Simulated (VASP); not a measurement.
A run of VASP 6.6.1:

INCAR

```
SYSTEM = Ag
ALGO     = Normal         ! electronic algorithm
DIPOL    = 0.5 0.5 0.500
EDIFF    = 1E-7           ! SCF threshold, eV
ENCUT    = 520            ! plane-wave cutoff, eV
GGA      = PS             ! functional
IDIPOL   = 3            
ISIF     = 2              ! what is computed and relaxed
ISMEAR   = -1             ! smearing method
LASPH    = .True.         ! aspherical terms in the spheres
LCHARG   = .True.         ! write CHGCAR
LDIPOL   = .True.       
LELF     = .True.         ! ELF
LREAL    = .False.        ! projectors in reciprocal space
LVACPOTAV= .True.       
LVHAR    = .True.       
LWAVE    = .False.        ! write WAVECAR
NBANDS   = 36             ! bands
NELM     = 100            ! most SCF steps
PREC     = Accurate       ! precision mode
SIGMA    = 0.05           ! smearing width, eV
```

The input KPOINTS:

```
k-points
0
Gamma
  14 10 1
  0 0 0
```

File POSCAR:

```
Ag
1.0
    2.8669039270      0.0000000000      0.0000000000
    0.0000000000      4.0544144156      0.0000000000
    0.0000000000      0.0000000000     21.7338000000
Ag
5
Direct
    0.0000000000      0.0000000000      0.3715776552
    0.5000000000      0.5000000000      0.4323168633
    0.0000000000      0.0000000000      0.4999999999
    0.5000000000      0.5000000000      0.5676831369
    0.0000000000      0.0000000000      0.6284223446
```

Potentials or basis: VASP PAW PBE potentials, release 64 (Ag).

The run is started by

```console
$ cat potpaw_PBE.64/Ag/POTCAR > POTCAR
$ mpirun -np 1 vasp_std > vasp.out
```

Hardware: 1 thread of Oxide Virtual Turin-like Processor, with other jobs on the host.

**Question.** Estimate the wall time of this run.

**Answer.** Run time: 16 min on 1 thread of Oxide Virtual Turin-like Processor, with other jobs on the host, peak memory 0.5 GiB. Counts: scf iterations 23, k points 48.
